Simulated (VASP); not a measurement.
Write the native input for VASP 6.6.1 that does the following.

```yaml
Task: single point
Functional: PBE
Potentials_or_basis: VASP PAW PBE potentials, release 64 (K_sv, Cl, Na_pv)
Cutoff: 500 eV
k_mesh: 5 × 5 × 5
Occupations: methfessel-paxton, width 0.011 eV
Spin: no spin polarisation
Dipole_correction: no
Further_INCAR_settings: ALGO = Normal; EDIFF = 1e-06; NBANDS = 44
```

The structure of K2NaCl6 lies in POSCAR:

```
K2NaCl6
1.0
    0.0000000000      4.9141650000      4.9141650000
    4.9141650000      0.0000000000      4.9141650000
    4.9141650000      4.9141650000      0.0000000000
K Cl Na
2 6 1
Direct
    0.2500000000      0.2500000000      0.2500000000
    0.7500000000      0.7500000000      0.7500000000
    0.7600000000      0.2400000000      0.2400000000
    0.2400000000      0.7600000000      0.2400000000
    0.2400000000      0.7600000000      0.7600000000
    0.7600000000      0.2400000000      0.7600000000
    0.2400000000      0.2400000000      0.7600000000
    0.7600000000      0.7600000000      0.2400000000
    0.0000000000      0.0000000000      0.0000000000
```

These files were run (other wordings do the same):

INCAR

```
PREC     = Accurate       # precision mode
ENCUT    = 500            # plane-wave cutoff, eV
EDIFF    = 1E-6           # SCF threshold, eV
ISMEAR   = 1              # smearing method
SIGMA    = 0.011          # smearing width, eV
LREAL    = F              # projectors in reciprocal space
LASPH    = T              # aspherical terms in the spheres
NELM     = 120            # most SCF steps
ALGO     = Normal         # electronic algorithm
ISIF     = 2              # what is computed and relaxed
LWAVE    = F              # write WAVECAR
LCHARG   = T              # write CHGCAR
GGA      = PE             # functional
LELF     = T              # ELF
LVHAR    = T            
NBANDS   = 44             # bands
GGA_COMPAT= F
```

KPOINTS

```
regular mesh
0
Gamma
  5 5 5
```

Potentials or basis: VASP PAW PBE potentials, release 64 (K_sv, Cl, Na_pv).

Run with:

```console
$ cat potpaw_PBE.64/K_sv/POTCAR potpaw_PBE.64/Cl/POTCAR potpaw_PBE.64/Na_pv/POTCAR > POTCAR
$ mpirun -np 1 vasp_std > vasp.out
```

Results of the run:

| Item | Value |
| --- | --- |
| Pressure | 4.0 GPa |
| Largest force | 1.601 eV/Å |
| Band gap on the k mesh | zero (an odd number of electrons rules out a gap without spin polarisation) |

Caveat: the cell stands under pressure; an odd number of electrons without spin polarisation forces a metal; a magnetic or distorted state may lie lower.

Run time: 2.5 min on 1 thread of Intel(R) Xeon(R) Platinum 8259CL CPU @ 2.50GHz (Skylake/Cascade Lake), with other jobs on the host, peak memory 0.42 GiB.
